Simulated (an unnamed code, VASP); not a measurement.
**Two plane-wave programs on CsCl**

```
CELL_PARAMETERS angstrom
0.00000 3.82930 3.82930
3.82930 0.00000 3.82930
3.82930 3.82930 0.00000
ATOMIC_POSITIONS crystal
Cs 0.00000 0.00000 0.00000
Cl 0.25000 0.25000 0.25000
```

Alike in both runs: task single point; functional PBEsol; k mesh 6 × 6 × 6; occupations gaussian, width 0.02 eV; no spin polarisation.

|  | VASP | unnamed code |
| --- | --- | --- |
| version | VASP 6.6.1 | unnamed code |
| potentials or method | VASP PAW PBE potentials, release 64 (Cs_sv, Cl), cutoff 500 eV | scalar-relativistic, plane waves, PAW |
| valence electrons in the cell | 16 | 16 |

|  | VASP | unnamed code | unnamed code less VASP |
| --- | --- | --- | --- |
| gap on the k mesh at the Fermi level (eV) | 4.48 | 4.48 | +0.003 |
| least direct gap on the mesh (eV) | 4.76 | 4.77 | +0.003 |
| pressure (GPa) | 0.0 | 0.0 | -0.01 |

VASP's potentials were made for PBE, not for PBEsol. With one functional, cell and mesh, what is left measures potentials, basis and numerics.

Neither program's run includes spin-orbit coupling.

How long it took:

- unnamed code: 4.4 s of wall time on 1 thread (processor not recorded), started by `dft run input.yaml --threads 1 --pin off --max-ram 1228MiB --backend cpu --events-out ev --progress --plain --runs-dir out`.

Each time is that of a single run on a host shared with other jobs, which can slow it. A time includes anything else that the run computed. The unnamed code was a development build.
